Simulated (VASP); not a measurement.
# Al5Cu3 (Pm-3m) in VASP: single point with PBE

Aim: the single point of Al5Cu3 with PBE.

All numbers are computed with VASP 6.6.1; they aren't measurements. Logs are shortened: lines on timing, memory, paths and dates and some standing lists are left out, and cuts for length are marked.

## 1. The cell of the first run

The structure is cubic, space group Pm-3m (No. 221). The conventional cell has a = 5.171 Å, b = 5.171 Å, c = 5.171 Å, α = 90.00°, β = 90.00°, γ = 90.00°. Al (site symmetry 4/mmm) has 2 Al at 2.59 Å and 4 Cu at 2.59 Å within 3.4 Å. Within 3.4 Å of Al (site symmetry m-3m) lie 6 Al at 2.59 Å. Within 3.4 Å of Al (site symmetry m-3m) lie 6 Cu at 2.59 Å. Within 3.4 Å of Cu (site symmetry 4/mmm) lie 6 Al at 2.59 Å.

The cell was generated, and may not be a known phase.

## 2. Single point, PBE

File INCAR:

```
SYSTEM = Al5Cu3
  PREC = Accurate
  ENCUT = 600
  EDIFF = 1E-6
  ISMEAR = 0
  SIGMA = 0.2
  LREAL = .FALSE.
  LASPH = .TRUE.
  NELM = 120
  ALGO = Normal
  ISIF = 2
  LWAVE = .FALSE.
  LCHARG = .TRUE.
  GGA = PE
  LELF = .TRUE.
  LVHAR = .TRUE.
  NBANDS = 34
  GGA_COMPAT = .FALSE.
```

File KPOINTS:

```
regular mesh
0
G
  3 3 3
  0 0 0
```

File POSCAR:

```
Al5Cu3
1.0
    5.1713417347      0.0000000000      0.0000000000
    0.0000000000      5.1713417347      0.0000000000
    0.0000000000      0.0000000000      5.1713417347
Al Cu
5 3
Direct
    0.5000000000      0.0000000000      0.0000000000
    0.0000000000      0.5000000000      0.0000000000
    0.0000000000      0.0000000000      0.5000000000
    0.0000000000      0.0000000000      0.0000000000
    0.5000000000      0.5000000000      0.5000000000
    0.0000000000      0.5000000000      0.5000000000
    0.5000000000      0.0000000000      0.5000000000
    0.5000000000      0.5000000000      0.0000000000
```

Potentials or basis: VASP PAW PBE potentials, release 64 (Al, Cu).

The run is started by

```
cat potpaw_PBE.64/Al/POTCAR potpaw_PBE.64/Cu/POTCAR > POTCAR
mpirun -np 1 vasp_std > vasp.out
```

OUTCAR:

```text
SYSTEM = Al5Cu3
   PREC = Accurate
   ENCUT = 600
   EDIFF = 1E-6
   ISMEAR = 0
   LREAL = .FALSE.
   LASPH = .TRUE.
   NELM = 120
   ISIF = 2
   GGA = PE

 ion  position               nearest neighbor table
   1  0.500  0.000  0.000-   4 2.59   7 2.59   8 2.59   7 2.59   8 2.59   4 2.59
   2  0.000  0.500  0.000-   4 2.59   6 2.59   8 2.59   6 2.59   4 2.59   8 2.59
   3  0.000  0.000  0.500-   4 2.59   6 2.59   7 2.59   4 2.59   6 2.59   7 2.59
   4  0.000  0.000  0.000-   1 2.59   2 2.59   3 2.59   3 2.59   2 2.59   1 2.59
   5  0.500  0.500  0.500-   6 2.59   7 2.59   8 2.59   8 2.59   7 2.59   6 2.59
   6  0.000  0.500  0.500-   2 2.59   3 2.59   5 2.59   2 2.59   3 2.59   5 2.59
   7  0.500  0.000  0.500-   1 2.59   3 2.59   5 2.59   1 2.59   5 2.59   3 2.59
   8  0.500  0.500  0.000-   1 2.59   2 2.59   5 2.59   5 2.59   1 2.59   2 2.59

  LATTYP: Found a simple cubic cell.
 ALAT       =     5.1713417347

  Lattice vectors:

 A1 = (   5.1713417347,   0.0000000000,   0.0000000000)
 A2 = (   0.0000000000,   5.1713417347,   0.0000000000)
 A3 = (   0.0000000000,   0.0000000000,   5.1713417347)

Analysis of symmetry for initial positions (statically):
=====================================================================
 Subroutine PRICEL returns:
 Original cell was already a primitive cell.

 Routine SETGRP: Setting up the symmetry group for a
 simple cubic supercell.

 Subroutine GETGRP returns: Found 48 space group operations
 (whereof 48 operations were pure point group operations)
 out of a pool of 48 trial point group operations.

The static configuration has the point symmetry O_h .

Analysis of symmetry for dynamics (positions and initial velocities):
=====================================================================
 Subroutine PRICEL returns:
 Original cell was already a primitive cell.

 Routine SETGRP: Setting up the symmetry group for a
 simple cubic supercell.

 Subroutine GETGRP returns: Found 48 space group operations
 (whereof 48 operations were pure point group operations)
 out of a pool of 48 trial point group operations.

The dynamic configuration has the point symmetry O_h .

 Subroutine INISYM returns: Found 48 space group operations
 (whereof 48 operations are pure point group operations),
 and found     1 'primitive' translations

----------------------------------------------------------------------------------------

                                     Primitive cell

  volume of cell :     138.2960

  direct lattice vectors                    reciprocal lattice vectors
     5.171341735  0.000000000  0.000000000     0.193373413  0.000000000  0.000000000
     0.000000000  5.171341735  0.000000000     0.000000000  0.193373413  0.000000000
     0.000000000  0.000000000  5.171341735     0.000000000  0.000000000  0.193373413

  length of vectors
     5.171341735  5.171341735  5.171341735     0.193373413  0.193373413  0.193373413

  position of ions in fractional coordinates (direct lattice)
     0.500000000  0.000000000  0.000000000
     0.000000000  0.500000000  0.000000000
     0.000000000  0.000000000  0.500000000
     0.000000000  0.000000000  0.000000000
     0.500000000  0.500000000  0.500000000
     0.000000000  0.500000000  0.500000000
     0.500000000  0.000000000  0.500000000
     0.500000000  0.500000000  0.000000000

  ion indices of the primitive-cell ions
   primitive index   ion index
                 1           1
                 2           2
                 3           3
                 4           4
                 5           5
                 6           6
                 7           7
                 8           8

----------------------------------------------------------------------------------------

 KPOINTS: regular mesh

Automatic generation of k-mesh.
 Grid dimensions read from file:
 generate k-points for:    3    3    3

 Generating k-lattice:

  Cartesian coordinates                     Fractional coordinates (reciprocal lattice)
     0.064457804  0.000000000  0.000000000     0.333333333  0.000000000  0.000000000
     0.000000000  0.064457804  0.000000000     0.000000000  0.333333333  0.000000000
     0.000000000  0.000000000  0.064457804     0.000000000  0.000000000  0.333333333

  Length of vectors
     0.064457804  0.064457804  0.064457804

  Shift w.r.t. Gamma in fractional coordinates (k-lattice)
     0.000000000  0.000000000  0.000000000

 Subroutine IBZKPT returns following result:
 ===========================================

 Found      4 irreducible k-points:

 Following reciprocal coordinates:
            Coordinates               Weight
  0.000000  0.000000  0.000000      1.000000
  0.333333  0.000000  0.000000      6.000000
  0.333333  0.333333  0.000000     12.000000
  0.333333  0.333333  0.333333      8.000000
   k-points           NKPTS =      4   k-points in BZ     NKDIM =      4   number of bands    NBANDS=     34
   number of dos      NEDOS =    301   number of ions     NIONS =      8
   total plane-waves  NPLWV =  74088
   dimension x,y,z NGX =    42 NGY =   42 NGZ =   42
   dimension x,y,z NGXF=    84 NGYF=   84 NGZF=   84
   ions per type =               5   3
   NGX,Y,Z   is equivalent  to a cutoff of  13.50, 13.50, 13.50 a.u.
   NGXF,Y,Z  is equivalent  to a cutoff of  27.00, 27.00, 27.00 a.u.
 SYSTEM =  Al5Cu3
   PREC   = accura    normal or accurate (medium, high low for compatibility)
   ISTART =      0    job   : 0-new  1-cont  2-samecut
   ICHARG =      2    charge: 1-file 2-atom 10-const
   ISPIN  =      1    spin polarized calculation?
   LNONCOLLINEAR =      F non collinear calculations
   LSORBIT =      F    spin-orbit coupling
   LASPH  =      T    aspherical Exc in radial PAW
   ENCUT  =  600.0 eV  44.10 Ry    6.64 a.u.  10.33 10.33 10.33*2*pi/ulx,y,z
   NELM   =    120;   NELMIN=  2; NELMDL= -5     # of ELM steps
   EDIFF  = 0.1E-05   stopping-criterion for ELM
   LREAL  =      F    real-space projection
   EDIFFG = 0.1E-04   stopping-criterion for IOM
   NSW    =      0    number of steps for IOM
   IBRION =     -1    ionic relax: 0-MD 1-quasi-New 2-CG
   NFREE  =      0    steps in history (QN), initial steepest desc. (CG)
   ISIF   =      2    stress and relaxation
   ISYM   =      2    0-nonsym 1-usesym 2-fastsym
   POTIM  = 0.5000    time-step for ionic-motion
   TEBEG  =    0.0;   TEEND  =   0.0 temperature during run
   PSTRESS=    0.0 pullay stress
   NELECT =      48.0000    total number of electrons
   NUPDOWN=      -1.0000    fix difference up-down
   EMIN   =  10.00;   EMAX   =-10.00  energy-range for DOS
   EFERMI =   0.00;   METHOD = LEGACY
   ISMEAR =     0;   SIGMA  =   0.20  broadening in eV -4-tet -1-fermi 0-gaus
   EFERMI_NEDOS =   21; number of points for ismear=-14 and -15
   IALGO  =     38    algorithm
   IMIX   =      4    mixing-type and parameters
     AMIX     =   0.40;   BMIX     =  1.00
     AMIX_MAG =   1.60;   BMIX_MAG =  1.00
  volume/ion in A,a.u.               =      17.29       116.66
  Fermi-wavevector in a.u.,A,eV,Ry     =   1.150497  2.174123 18.009248  1.323642
  Thomas-Fermi vector in A             =   2.287160
   LORBIT       =      0    0 simple, 1 ext, 2 COOP (PROOUT), +10 PAW based schemes
   GGA     = PE    functional components
   LHFCALC =     F    Hartree Fock is set to
   AEXX    =    0.0000 exact exchange contribution
   IVDW    =     0    specifies the selected vdW correction
   LEPSILON=     F    determine dielectric tensor
   LRPA    =     F    only Hartree local field effects (RPA)
 non-spin polarized calculation
 Gauss-broadening in eV      SIGMA  =   0.20
  energy-cutoff  :      600.00
  volume of cell :      138.30
 maximum number of plane-waves:      4625
 NGX is ok and might be reduce to    42

 number of electron      48.0000038 magnetization

 Free energy of the ion-electron system (eV)
  ---------------------------------------------------
  ext. energy  EPLUGINS =         0.00000000
  ---------------------------------------------------
  free energy    TOTEN  =       -27.72981035 eV

  energy without entropy =      -27.65506344  energy(sigma->0) =      -27.69243690

 E-fermi :   5.9248     XC(G=0): -10.2224

 val. band max:        5.7566715922   @ k =   0.3333   0.3333   0.0000
 cond. band min:       5.9422619727   @ k =   0.3333   0.3333   0.0000
 fundamental gap:      0.1855903805
 Fermi energy:         5.9247667540

 k-point     1 :       0.0000    0.0000    0.0000
  band No.  band energies     occupation
      1      -3.4698      2.00000
      2       0.5377      2.00000
      3       1.0556      2.00000
      4       1.0556      2.00000
      5       2.3809      2.00000
      6       2.3809      2.00000
[... 26 lines left out ...]
     33      10.1388      0.00000
     34      10.1388      0.00000

 k-point     2 :       0.3333    0.0000    0.0000
  band No.  band energies     occupation
      1      -2.8797      2.00000
      2      -1.0153      2.00000
      3       1.1029      2.00000
      4       1.4899      2.00000
      5       2.3433      2.00000
      6       2.3433      2.00000
[... 26 lines left out ...]
     33      10.4570      0.00000
     34      11.4668      0.00000

 k-point     3 :       0.3333    0.3333    0.0000
  band No.  band energies     occupation
      1      -2.2990      2.00000
      2      -0.5224      2.00000
      3      -0.3564      2.00000
      4       1.0859      2.00000
      5       2.0449      2.00000
      6       2.3826      2.00000
[... 26 lines left out ...]
     33      11.9344      0.00000
     34      12.2215      0.00000

 k-point     4 :       0.3333    0.3333    0.3333
  band No.  band energies     occupation
      1      -1.7309      2.00000
      2      -0.0400      2.00000
      3       0.1972      2.00000
      4       0.1972      2.00000
      5       1.3773      2.00000
      6       1.8846      2.00000
[... 26 lines left out ...]
     33      10.9300      0.00000
     34      10.9300      0.00000

------------------------ aborting loop because EDIFF is reached ----------------------------------------

  FORCE on cell =-STRESS in cart. coord.  units (eV):
  Direction    XX          YY          ZZ          XY          YZ          ZX
  --------------------------------------------------------------------------------------
  -------------------------------------------------------------------------------------
  Total       -0.2841970     -0.2841970     -0.2841970     -0.0000000     -0.0000000      0.0000000
  in kB       -3.2924583     -3.2924583     -3.2924583     -0.0000000     -0.0000000      0.0000000
  external PRESSURE =      -3.2924583 kB  Pullay stress =       0.0000000 kB

 VOLUME and BASIS-vectors are now :
 -----------------------------------------------------------------------------
  energy-cutoff  :      600.00
  volume of cell :      138.30
      direct lattice vectors                 reciprocal lattice vectors
     5.171341735  0.000000000  0.000000000     0.193373413  0.000000000  0.000000000
     0.000000000  5.171341735  0.000000000     0.000000000  0.193373413  0.000000000
     0.000000000  0.000000000  5.171341735     0.000000000  0.000000000  0.193373413

 POSITION                                       TOTAL-FORCE (eV/Angst)
 -----------------------------------------------------------------------------------
      2.58567      0.00000      0.00000         0.000000      0.000000      0.000000
      0.00000      2.58567      0.00000         0.000000      0.000000      0.000000
      0.00000      0.00000      2.58567         0.000000      0.000000      0.000000
      0.00000      0.00000      0.00000         0.000000      0.000000      0.000000
      2.58567      2.58567      2.58567         0.000000      0.000000      0.000000
      0.00000      2.58567      2.58567         0.000000      0.000000      0.000000
      2.58567      0.00000      2.58567         0.000000      0.000000      0.000000
      2.58567      2.58567      0.00000         0.000000      0.000000      0.000000
 -----------------------------------------------------------------------------------
    total drift:                                0.000000     -0.000000     -0.000000

  FREE ENERGIE OF THE ION-ELECTRON SYSTEM (eV)
  ---------------------------------------------------
  free  energy   TOTEN  =       -27.7298103526 eV

  energy  without entropy=      -27.6550634382  energy(sigma->0) =      -27.69243690
```

Run time: 33 s. Hardware: 1 thread of Intel Xeon (Emerald Rapids), shared host; peak memory 0.25 GiB.

What came out:

```yaml
Free_energy: -27.7298 eV
Pressure: -0.3 GPa
Band_gap_on_the_k_mesh: zero (bands 24 and 25 overlap by 2.25 eV)
```

Caveat: the k points lie up to 0.41 Å⁻¹ apart, too coarse for converged energies and pressures of a metal.

The gap in the log of VASP goes by the Fermi energy; the results here count the filled bands.